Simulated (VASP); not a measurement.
Input of a VASP 6.6.1 run:

File INCAR:

```
SYSTEM = Ti14Sn
ALGO = Normal
EDIFF = 1E-6
ENCUT = 400
GGA_COMPAT = .FALSE.
ISIF = 2
ISMEAR = 1
LASPH = .TRUE.
LCHARG = .TRUE.
LELF = .TRUE.
LREAL = .FALSE.
LVHAR = .TRUE.
LWAVE = .FALSE.
NBANDS = 104
NELM = 120
PREC = Accurate
SIGMA = 0.1
```

KPOINTS

```
k-points
0
G
  4 4 2
  0 0 0
```

Contents of POSCAR:

```
Ti14Sn
1.0
    5.8787149800      0.0000000600      0.0000000000
   -2.9393575400      5.0911164800      0.0000000000
    0.0000000000      0.0000000000      9.2970418700
Ti Sn
14 1
Direct
    0.1626129700      0.3333834300      0.1189968600
    0.3362130900      0.1568245900      0.8763298800
    0.1716538400      0.8269484800      0.1216971800
    0.3377694600      0.6691378000      0.3823155500
    0.1476651200      0.8186198400      0.6278447600
    0.3343089300      0.6586322400      0.8711288800
    0.6661102000      0.3244241100      0.1206170800
    0.8266597200      0.1638319700      0.3802557500
    0.6654452100      0.3537622800      0.6275045900
    0.8403959400      0.1693049600      0.8700227700
    0.6635587900      0.8379136200      0.1160586300
    0.8281927000      0.6663444900      0.3690742400
    0.6790408900      0.8340586600      0.6268254700
    0.8355831700      0.6637530600      0.8766136900
    0.3234393000      0.1680403000      0.3794524800
```

Potentials or basis: VASP PAW LDA potentials, release 64 (Ti_sv, Sn_d).

Launch:

```sh
$ cat potpaw_LDA.64/Ti_sv/POTCAR potpaw_LDA.64/Sn_d/POTCAR > POTCAR
$ mpirun -np 1 vasp_std > vasp.out
```

(1) What does it give for the largest force?

(2) Predict the band gap on the k mesh.

(3) Predict the pressure.

Results:

(1) 0.153 eV/Å.

(2) zero (bands 91 and 92 overlap by 0.60 eV).

(3) -9.7 GPa.

Caveat: spin-orbit coupling is left out, which moves the levels of the heavy elements.

Run time: the LDA single point behind this (15 atoms in its input) needed 33 min of wall time on one MPI rank of Intel Xeon 8259CL. The host was shared, so the time is rough.
